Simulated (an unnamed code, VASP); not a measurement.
## Rh in VASP and in the unnamed code

```xyz
1
Lattice="0.0000 1.9016 1.8730 1.9016 0.0000 1.8730 1.9016 1.9016 0.0000" Properties=species:S:1:pos:R:3 pbc="T T T"
Rh    0.0000    0.0000    0.0000
```

Change from the starting cell: strain +0.000 along x and y, -0.015 along z, atoms carried along.

Alike in both runs: task single point; functional r2SCAN; k mesh 22 × 22 × 22; occupations gaussian, width 0.15 eV; no spin polarisation.

|  | VASP | unnamed code |
| --- | --- | --- |
| version | VASP 6.6.1 | unnamed code |
| potentials or method | VASP PAW PBE potentials, release 64 (Rh_sv_GW) | scalar-relativistic, plane waves, PAW |
| plane-wave cutoff (eV) | 680 | 500 |
| valence electrons in the cell | 17 | 17 |

|  | VASP | unnamed code | unnamed code less VASP |
| --- | --- | --- | --- |
| gap on the k mesh at the Fermi level (eV) | none | none | - |
| pressure (GPa) | 3.8 | 3.8 | -0.05 |
| traceless stress, the component that is largest in VASP (GPa) | 2.54 | 2.53 | -0.006 |

VASP's potentials were made for PBE, not for r2SCAN. A gap of «none» marks a metal or a gap that the smearing closes.

Cost of the runs:

- unnamed code: 18 s of wall time on 1 thread of an Arm Neoverse V1, started by `dft run input.yaml --threads 1 --pin off --max-ram 2560MiB --backend cpu --events-out ev --progress --plain --runs-dir out`.

Each time is that of a single run on a shared host, so it is rough. A time includes anything else that the run computed. The unnamed code was a development build. These times show the scale of the cost.
